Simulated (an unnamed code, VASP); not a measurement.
One calculation of MgI2, two programs

The input POSCAR:

```
MgI2
1.0
    4.2703127000      0.0000000000      0.0000000000
   -2.1351563500      3.6981992800      0.0000000000
    0.0000000000      0.0000000000      7.3118320200
Mg I
1 2
Direct
    0.0000000000      0.0000000000      0.0000000000
    0.3333333300      0.6666666700      0.2322772900
    0.6666666700      0.3333333300      0.7677227100
```

INCAR.step1

```
  PREC = Accurate
  ENCUT = 580
  ISMEAR = -1
  SIGMA = 0.02
  LREAL = F
  LASPH = T
  NELM = 120
  GGA = PE
  ALGO = Normal
  EDIFF = 1E-5
  LWAVE = T
  LCHARG = F
  GGA_COMPAT = F
  IBRION = 2
  EDIFFG = -0.01
  NELMIN = 4
  NSW = 100
  KPAR = 4
```

Contents of INCAR.step2:

```
  PREC = Accurate
  ENCUT = 580
  EDIFF = 1E-7
  ISMEAR = -1
  SIGMA = 0.02
  LREAL = F
  LASPH = T
  NELM = 120
  ALGO = Normal
  ISIF = 2
  LWAVE = F
  LCHARG = F
  METAGGA = R2SCAN
  LMIXTAU = T
  IBRION = 2
  NSW = 50
  EDIFFG = -0.01
  ISTART = 1
  GGA_COMPAT = F
  NELMIN = 4
  KPAR = 4
```

Contents of KPOINTS:

```
Automatic mesh
0
Gamma
  12 12 4
```

Input for the unnamed code:

```yaml
crystal:
  lattice:
    - [4.2703127, 0.0, 0.0]
    - [-2.13515635, 3.69819928, 0.0]
    - [0.0, 0.0, 7.31183202]
  atoms:
    - { symbol: Mg, position: [0.0, 0.0, 0.0] }
    - { symbol: I, position: [0.33333333, 0.66666667, 0.23227729] }
    - { symbol: I, position: [0.66666667, 0.33333333, 0.76772271] }
  symmetry: { tolerance: 0.0003 }
hamiltonian:
  xc: r2scan
  pseudopotentials: { kind: paw, paw: { folder: soft_1 } }
basis:
  ecutwfc: 500
magnetization:
  spin_polarized: false
scf:
  occupations: { method: fermi_dirac, width: 0.02 }
kpoints:
  mp_grid: { grid: [12, 12, 4], shift: [0, 0, 0] }
  band_path:
    path:
      - [0.0, 0.0, 0.0]
      - [0.5, 0.0, 0.0]
      - [0.33333333, 0.33333333, 0.0]
      - [0.0, 0.0, 0.0]
      - [0.0, 0.0, 0.5]
      - [0.5, 0.0, 0.5]
      - [0.33333333, 0.33333333, 0.5]
      - [0.0, 0.0, 0.5]
      - [0.5, 0.0, 0.5]
      - [0.5, 0.0, 0.0]
      - [0.33333333, 0.33333333, 0.5]
    npoints: 7
output:
  forces: true
  stress: true
  eigenvalues: true
  write_potential: true
  elf: true
  volumetric_format: npy
  dos: { e_range: [-12, 8], de: 0.05 }
relax:
  max_steps: 30
```

Alike in both runs: task relaxation of the atoms; functional r2SCAN; k mesh 12 × 12 × 4; occupations fermi-dirac, width 0.02 eV; no spin polarisation.

|  | VASP | unnamed code |
| --- | --- | --- |
| version | VASP 6.6.1 | unnamed code |
| potentials or method | VASP PAW PBE potentials, release 64 (Mg, I) | PAW plane waves |
| plane-wave cutoff (eV) | 580 | 500 |
| valence electrons in the cell | 16 | 44 |

|  | VASP | unnamed code | unnamed code less VASP |
| --- | --- | --- | --- |
| gap on the k mesh at the Fermi level, each at its own relaxed structure (eV) | 4.19 | 4.23 | +0.036 |

VASP's potentials were made for PBE, not for r2SCAN. VASP's potentials hold 16 valence electrons a cell and the unnamed code's 44, so a difference there can come from the potentials and not from the codes. The unnamed code's warnings: stress scf threshold loose.

Neither program's run includes spin-orbit coupling.

Run times:

|  | unnamed code | VASP |
| --- | --- | --- |
| wall time | 41 s | not given |
| run on | 2 threads | 4 cores (one MPI rank each) |
| processor | Intel Xeon Platinum 8488C (Sapphire Rapids) | Intel Xeon Platinum 8259CL (Skylake/Cascade Lake) |
| launch command | `dft run input.yaml --threads 2 --pin off --max-ram 5632MiB --backend cpu --events-out ev --progress --plain --runs-dir out` | `mpirun -np 4 vasp_std > vasp.out` |

Each run was timed once on a shared host, so it is rough. The unnamed code's time covers its whole relaxation, of 4 steps. The unnamed code was a development build. These times show the scale of the cost.
